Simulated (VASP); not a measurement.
# LaFeO2 (P1) in VASP: single point with r2SCAN+U

Aim: the single point of LaFeO2 with r2SCAN+U.

Program: VASP 6.6.1. These are calculated values, not measurements. Logs are shortened: lines on timing, memory, paths and dates and some standing lists are left out, and cuts for length are marked.

**1. The cell of the first run**

The typed cell holds 4 atoms: a = 4.084 Å, b = 4.063 Å, c = 3.533 Å, α = 89.62°, β = 89.70°, γ = 90.33°.

**2. Single point, r2SCAN+U**

Input file POSCAR:

```
LaFeO2
1.0
    4.0840360000     -0.0116550000      0.0106190000
   -0.0116550000      4.0627950000      0.0134520000
    0.0092450000      0.0117120000      3.5327050000
La Fe O
1 1 2
Direct
    0.4922570000      0.4645650000      0.5532900000
    0.0021420000      0.9814860000      0.0503520000
    0.5274450000      0.9779630000      0.9844520000
    0.0456950000      0.4771110000      0.0256460000
```

Input file INCAR.step1:

```
SYSTEM = LaFeO2
PREC     = Accurate       ! precision mode
ENCUT    = 520            ! plane-wave cutoff, eV
ISMEAR   = -1             ! smearing method
SIGMA    = 0.1            ! smearing width, eV
LREAL    = .False.        ! projectors in reciprocal space
LASPH    = .True.         ! aspherical terms in the spheres
NELM     = 150            ! most SCF steps
LMAXMIX  = 6              ! l up to which the mixer works
LDAU     = .True.         ! DFT+U
LDAUTYPE = 1            
LDAUL    = -1 2 -1        ! shell
LDAUU    = 0 2.59 0       ! U, eV
LDAUJ    = 0 0.56 0     
NBANDS   = 24             ! bands
GGA      = PE             ! functional
ALGO     = Normal         ! electronic algorithm
EDIFF    = 1E-4           ! SCF threshold, eV
LWAVE    = .True.         ! write WAVECAR
LCHARG   = .False.        ! write CHGCAR
```

Input file INCAR.step2:

```
SYSTEM = LaFeO2
PREC     = Accurate       ! precision mode
ENCUT    = 520            ! plane-wave cutoff, eV
EDIFF    = 1E-6           ! SCF threshold, eV
ISMEAR   = -1             ! smearing method
SIGMA    = 0.1            ! smearing width, eV
LREAL    = .False.        ! projectors in reciprocal space
LASPH    = .True.         ! aspherical terms in the spheres
NELM     = 150            ! most SCF steps
ALGO     = Normal         ! electronic algorithm
ISIF     = 2              ! what is computed and relaxed
LWAVE    = .False.        ! write WAVECAR
LCHARG   = .False.        ! write CHGCAR
LMAXMIX  = 6              ! l up to which the mixer works
LDAU     = .True.         ! DFT+U
LDAUTYPE = 1            
LDAUL    = -1 2 -1        ! shell
LDAUU    = 0 2.59 0       ! U, eV
LDAUJ    = 0 0.56 0     
LDAUPRINT= 1            
METAGGA  = R2SCAN         ! meta-GGA
LMIXTAU  = .True.       
NBANDS   = 24             ! bands
ISTART   = 1
```

Input file KPOINTS:

```
Automatic mesh
0
Gamma
  5 5 5
  0 0 0
```

Potentials or basis: VASP PAW PBE potentials, release 64 (La, Fe, O).

The run is started by

```
cat potpaw_PBE.64/La/POTCAR potpaw_PBE.64/Fe/POTCAR potpaw_PBE.64/O/POTCAR > POTCAR
cp INCAR.step1 INCAR
mpirun -np 1 vasp_std > vasp.out
cp INCAR.step2 INCAR
mpirun -np 1 vasp_std > vasp.out
```

OUTCAR:

```text
SYSTEM = LaFeO2
   PREC = Accurate
   ENCUT = 520
   EDIFF = 1E-6
   ISMEAR = -1
   LREAL = .False.
   LASPH = .True.
   NELM = 150
   ISIF = 2
   METAGGA = R2SCAN
   ISTART = 1

 ion  position               nearest neighbor table
   1  0.492  0.465  0.553-   4 2.47   3 2.49   3 2.59   4 2.62   4 2.82   2 3.29   2 3.32   2 3.36
                             2 3.38   2 3.40
   2  0.002  0.981  0.050-   3 1.95   4 2.02   4 2.06   3 2.16   1 3.29   1 3.32   1 3.36   1 3.38
                             1 3.40
   3  0.527  0.978  0.984-   2 1.95   2 2.16   1 2.49   1 2.59
   4  0.046  0.477  0.026-   2 2.02   2 2.06   1 2.47   1 2.62   1 2.82

  LATTYP: Found a triclinic cell.
 ALAT       =     5.3860521258
 B/A-ratio  =     0.7582671575
 C/A-ratio  =     1.0028791304
 COS(alpha) =     0.0008918392
 COS(beta)  =     0.4329173557
 COS(gamma) =     0.7548514999

  Lattice vectors:

 A1 = (   4.0747910000,  -0.0233670000,  -3.5220860000)
 A2 = (   4.0840360000,  -0.0116550000,   0.0106190000)
 A3 = (   0.0024100000,  -4.0745070000,  -3.5461570000)

Analysis of symmetry for initial positions (statically):
=====================================================================
 Subroutine PRICEL returns:
 Original cell was already a primitive cell.

 Routine SETGRP: Setting up the symmetry group for a
 triclinic supercell.

 Subroutine GETGRP returns: Found  1 space group operations
 (whereof  1 operations were pure point group operations)
 out of a pool of  2 trial point group operations.

The static configuration has the point symmetry C_1 .

Analysis of symmetry for dynamics (positions and initial velocities):
=====================================================================
 Subroutine PRICEL returns:
 Original cell was already a primitive cell.

 Routine SETGRP: Setting up the symmetry group for a
 triclinic supercell.

 Subroutine GETGRP returns: Found  1 space group operations
 (whereof  1 operations were pure point group operations)
 out of a pool of  2 trial point group operations.

The dynamic configuration has the point symmetry C_1 .

 Subroutine INISYM returns: Found  1 space group operations
 (whereof  1 operations are pure point group operations),
 and found     1 'primitive' translations

----------------------------------------------------------------------------------------

                                     Primitive cell

  volume of cell :      58.6152

  direct lattice vectors                    reciprocal lattice vectors
     4.084036000 -0.011655000  0.010619000     0.244859507  0.000704561 -0.000643127
    -0.011655000  4.062795000  0.013452000     0.000704562  0.246140702 -0.000817876
     0.009245000  0.011712000  3.532705000    -0.000738709 -0.000939384  0.283074254

  length of vectors
     4.084066436  4.062833987  3.532736511     0.244861365  0.246143069  0.283076776

  position of ions in fractional coordinates (direct lattice)
     0.492257000  0.464565000  0.553290000
     0.002142000  0.981486000  0.050352000
     0.527445000  0.977963000  0.984452000
     0.045695000  0.477111000  0.025646000

  ion indices of the primitive-cell ions
   primitive index   ion index
                 1           1
                 2           2
                 3           3
                 4           4

----------------------------------------------------------------------------------------

 KPOINTS: Automatic mesh

Automatic generation of k-mesh.
 Grid dimensions read from file:
 generate k-points for:    5    5    5

 Generating k-lattice:

  Cartesian coordinates                     Fractional coordinates (reciprocal lattice)
     0.048971901  0.000140912 -0.000128625     0.200000000  0.000000000  0.000000000
     0.000140912  0.049228140 -0.000163575    -0.000000000  0.200000000  0.000000000
    -0.000147742 -0.000187877  0.056614851     0.000000000 -0.000000000  0.200000000

  Length of vectors
     0.048972273  0.049228614  0.056615355

  Shift w.r.t. Gamma in fractional coordinates (k-lattice)
     0.000000000  0.000000000  0.000000000

 Subroutine IBZKPT returns following result:
 ===========================================

 Found     63 irreducible k-points:

 Following reciprocal coordinates:
            Coordinates               Weight
  0.000000  0.000000  0.000000      1.000000
  0.200000  0.000000 -0.000000      2.000000
  0.400000  0.000000 -0.000000      2.000000
  0.000000  0.200000 -0.000000      2.000000
  0.200000  0.200000 -0.000000      2.000000
  0.400000  0.200000 -0.000000      2.000000
[... 16 lines left out ...]
 -0.200000  0.200000  0.200000      2.000000
  0.000000  0.400000  0.200000      2.000000
 [... further k-points ...]
   k-points           NKPTS =     63   k-points in BZ     NKDIM =     63   number of bands    NBANDS=     24
   number of dos      NEDOS =    301   number of ions     NIONS =      4
   total plane-waves  NPLWV =  25200
   dimension x,y,z NGX =    30 NGY =   30 NGZ =   28
   dimension x,y,z NGXF=    60 NGYF=   60 NGZF=   56
   ions per type =               1   1   2
   NGX,Y,Z   is equivalent  to a cutoff of  12.21, 12.28, 13.18 a.u.
   NGXF,Y,Z  is equivalent  to a cutoff of  24.42, 24.55, 26.35 a.u.
 SYSTEM =  LaFeO2
   PREC   = accura    normal or accurate (medium, high low for compatibility)
   ISTART =      1    job   : 0-new  1-cont  2-samecut
   ICHARG =      0    charge: 1-file 2-atom 10-const
   ISPIN  =      1    spin polarized calculation?
   LNONCOLLINEAR =      F non collinear calculations
   LSORBIT =      F    spin-orbit coupling
   LASPH  =      T    aspherical Exc in radial PAW
   ENCUT  =  520.0 eV  38.22 Ry    6.18 a.u.   7.59  7.55  6.57*2*pi/ulx,y,z
   NELM   =    150;   NELMIN=  2; NELMDL=  0     # of ELM steps
   EDIFF  = 0.1E-05   stopping-criterion for ELM
   LREAL  =      F    real-space projection
   EDIFFG = 0.1E-04   stopping-criterion for IOM
   NSW    =      0    number of steps for IOM
   IBRION =     -1    ionic relax: 0-MD 1-quasi-New 2-CG
   NFREE  =      0    steps in history (QN), initial steepest desc. (CG)
   ISIF   =      2    stress and relaxation
   ISYM   =      2    0-nonsym 1-usesym 2-fastsym
   POTIM  = 0.5000    time-step for ionic-motion
   TEBEG  =    0.0;   TEEND  =   0.0 temperature during run
   PSTRESS=    0.0 pullay stress
   NELECT =      31.0000    total number of electrons
   NUPDOWN=      -1.0000    fix difference up-down
   EMIN   =  10.00;   EMAX   =-10.00  energy-range for DOS
   EFERMI =   0.00;   METHOD = LEGACY
   ISMEAR =    -1;   SIGMA  =   0.10  broadening in eV -4-tet -1-fermi 0-gaus
   EFERMI_NEDOS =   21; number of points for ismear=-14 and -15
   IALGO  =     38    algorithm
   IMIX   =      4    mixing-type and parameters
     AMIX     =   0.40;   BMIX     =  1.00
     AMIX_MAG =   1.60;   BMIX_MAG =  1.00
  volume/ion in A,a.u.               =      14.65        98.89
  Fermi-wavevector in a.u.,A,eV,Ry     =   1.323910  2.501828 23.847453  1.752738
  Thomas-Fermi vector in A             =   2.453484
   LORBIT       =      0    0 simple, 1 ext, 2 COOP (PROOUT), +10 PAW based schemes
 LDA+U is selected, type is set to LDAUTYPE =  1
   angular momentum for each species LDAUL =    -1    2   -1
   U (eV)           for each species LDAUU =   0.0  2.6  0.0
   J (eV)           for each species LDAUJ =   0.0  0.6  0.0
   METAGGA = R2SCAN    functional components
   LHFCALC =     F    Hartree Fock is set to
   AEXX    =    0.0000 exact exchange contribution
   IVDW    =     0    specifies the selected vdW correction
   LEPSILON=     F    determine dielectric tensor
   LRPA    =     F    only Hartree local field effects (RPA)
 non-spin polarized calculation
  energy-cutoff  :      520.00
  volume of cell :       58.62
 maximum number of plane-waves:      1594
 NGX is ok and might be reduce to    30
   NGX = 15   NGY = 15   NGZ = 13

atom =   2  type =  2  l = 2

 onsite density matrix

spin component  1

  0.9253 -0.0007 -0.0014  0.0015  0.0037
 -0.0007  0.8768 -0.0062 -0.0020  0.0001
 -0.0014 -0.0062  0.3068 -0.0067  0.0025
  0.0015 -0.0020 -0.0067  0.8842 -0.0021
  0.0037  0.0001  0.0025 -0.0021  0.1884

spin component  2

  0.9253 -0.0007 -0.0014  0.0015  0.0037
 -0.0007  0.8768 -0.0062 -0.0020  0.0001
 -0.0014 -0.0062  0.3068 -0.0067  0.0025
  0.0015 -0.0020 -0.0067  0.8842 -0.0021
  0.0037  0.0001  0.0025 -0.0021  0.1884

 occupancies and eigenvectors

  o =  0.1883  v =  0.0050  0.0004  0.0207 -0.0029 -0.9998  0.0000  0.0000  0.0000  0.0000  0.0000      0.0000  0.0000  0.0000  0.0000  0.0000  0.0000  0.0000  0.0000  0.0000  0.0000
  o =  0.1883  v =  0.0000  0.0000  0.0000  0.0000  0.0000  0.0050  0.0004  0.0207 -0.0029 -0.9998      0.0000  0.0000  0.0000  0.0000  0.0000  0.0000  0.0000  0.0000  0.0000  0.0000
  o =  0.3067  v =  0.0000  0.0000  0.0000  0.0000  0.0000 -0.0022 -0.0109 -0.9997 -0.0117 -0.0207      0.0000  0.0000  0.0000  0.0000  0.0000  0.0000  0.0000  0.0000  0.0000  0.0000
  o =  0.3067  v = -0.0022 -0.0109 -0.9997 -0.0117 -0.0207  0.0000  0.0000  0.0000  0.0000  0.0000      0.0000  0.0000  0.0000  0.0000  0.0000  0.0000  0.0000  0.0000  0.0000  0.0000
  o =  0.8764  v =  0.0062  0.9710 -0.0134  0.2388 -0.0006  0.0000  0.0000  0.0000  0.0000  0.0000      0.0000  0.0000  0.0000  0.0000  0.0000  0.0000  0.0000  0.0000  0.0000  0.0000
  o =  0.8764  v =  0.0000  0.0000  0.0000  0.0000  0.0000  0.0062  0.9710 -0.0134  0.2388 -0.0006      0.0000  0.0000  0.0000  0.0000  0.0000  0.0000  0.0000  0.0000  0.0000  0.0000
  o =  0.8847  v =  0.0393  0.2385  0.0086 -0.9703  0.0032  0.0000  0.0000  0.0000  0.0000  0.0000      0.0000  0.0000  0.0000  0.0000  0.0000  0.0000  0.0000  0.0000  0.0000  0.0000
  o =  0.8847  v =  0.0000  0.0000  0.0000  0.0000  0.0000  0.0393  0.2385  0.0086 -0.9703  0.0032      0.0000  0.0000  0.0000  0.0000  0.0000  0.0000  0.0000  0.0000  0.0000  0.0000
  o =  0.9254  v =  0.0000  0.0000  0.0000  0.0000  0.0000  0.9992 -0.0154 -0.0026  0.0367  0.0048      0.0000  0.0000  0.0000  0.0000  0.0000  0.0000  0.0000  0.0000  0.0000  0.0000
  o =  0.9254  v =  0.9992 -0.0154 -0.0026  0.0367  0.0048  0.0000  0.0000  0.0000  0.0000  0.0000      0.0000  0.0000  0.0000  0.0000  0.0000  0.0000  0.0000  0.0000  0.0000  0.0000

 number of electron      31.0000004 magnetization

 Free energy of the ion-electron system (eV)
  ---------------------------------------------------
  ext. energy  EPLUGINS =         0.00000000
  ---------------------------------------------------
  free energy    TOTEN  =       -62.74346063 eV

  energy without entropy =      -62.67273033  energy(sigma->0) =      -62.70809548

 E-fermi :   6.9973     XC(G=0): -11.6028

 val. band max:        6.9481391273   @ k =  -0.4000  -0.0000   0.2000
 cond. band min:       7.1723585067   @ k =   0.4000  -0.4000   0.4000
 fundamental gap:      0.2242193794
 Fermi energy:         6.9973031537

 k-point     1 :       0.0000    0.0000    0.0000
  band No.  band energies     occupation
      1     -26.5036      2.00000
      2     -12.7821      2.00000
      3     -12.2156      2.00000
      4      -9.6719      2.00000
      5      -9.5409      2.00000
      6      -9.2178      2.00000
[... 16 lines left out ...]
     23      10.2124      0.00000
     24      10.2407      0.00000
[... 598 lines left out ...]
      2     -13.0342      2.00000
      3     -12.5762      2.00000
      4      -9.6076      2.00000
      5      -9.2532      2.00000
      6      -9.0138      2.00000
[... 16 lines left out ...]
     23      10.2325      0.00000
     24      10.3221      0.00000

 [... further k-points ...]
[... 5 lines left out ...]
  --------------------------------------------------------------------------------------
  -------------------------------------------------------------------------------------
  Total       -4.8584291     -5.4142012     -4.5289865      0.2450465     -0.2364176     -0.0905991
  in kB     -132.7993368   -147.9907003   -123.7944191      6.6980528     -6.4621907     -2.4764175
  external PRESSURE =    -134.8614854 kB  Pullay stress =       0.0000000 kB

 VOLUME and BASIS-vectors are now :
 -----------------------------------------------------------------------------
  energy-cutoff  :      520.00
  volume of cell :       58.62
      direct lattice vectors                 reciprocal lattice vectors
     4.084036000 -0.011655000  0.010619000     0.244859507  0.000704561 -0.000643127
    -0.011655000  4.062795000  0.013452000     0.000704562  0.246140702 -0.000817876
     0.009245000  0.011712000  3.532705000    -0.000738709 -0.000939384  0.283074254

 POSITION                                       TOTAL-FORCE (eV/Angst)
 -----------------------------------------------------------------------------------
      2.01010      1.88818      1.96609         0.198351      0.218742     -0.257681
     -0.00223      3.98814      0.19110         1.027739     -0.323066     -0.545072
      2.15181      3.97865      3.49653        -0.736837     -0.006465      0.500780
      0.18130      1.93817      0.09750        -0.489252      0.110789      0.301973
 -----------------------------------------------------------------------------------
    total drift:                               -0.003071     -0.011637      0.000909

  FREE ENERGIE OF THE ION-ELECTRON SYSTEM (eV)
  ---------------------------------------------------
  free  energy   TOTEN  =       -62.7434606343 eV

  energy  without entropy=      -62.6727303307  energy(sigma->0) =      -62.70809548
```

Wall time 6.2 min (1 thread of AMD EPYC 9R14 (Zen 4), shared host); peak memory 0.23 GiB.

Results:

- Free energy: -62.7435 eV
- Pressure: -13.5 GPa
- Largest force: 1.207 eV/Å

Forces on the atoms (eV/Å):
```
La   0.198  0.219 -0.258
Fe   1.028 -0.323 -0.545
O   -0.737 -0.006  0.501
O   -0.489  0.111  0.302
```

Stress tensor (GPa, compression positive):
```
-13.28   0.67  -0.25
  0.67 -14.80  -0.65
 -0.25  -0.65 -12.38
```

Levels at points of the mesh, in eV from the Fermi level:
```
           k point  band 12  band 13  band 14  band 15  band 16  band 17  band 18  band 19  band 20  band 21
(0.00, 0.00, 0.00)    -3.03    -1.46    -1.28    -1.01    -0.86     1.66     2.16     2.85     2.97     3.11
```

Eigenvalues of the final occupation matrices:
```csv
site,spin,trace,eigenvalues
site 2 d,1,3.18,0.19 0.31 0.88 0.88 0.93
site 2 d,2,3.18,0.19 0.31 0.88 0.88 0.93
```

Caveat: the PAW data sets were made with another functional, which shifts forces and pressure a little; spin-orbit coupling is left out, which moves the levels of the heavy elements; an odd number of electrons without spin polarisation forces a metal; a magnetic or distorted state may lie lower; the run has no spin polarisation; U without spin polarisation on a metal has little footing. Spin polarisation is off, so any magnetic state and its effect on volume and gap are missing.
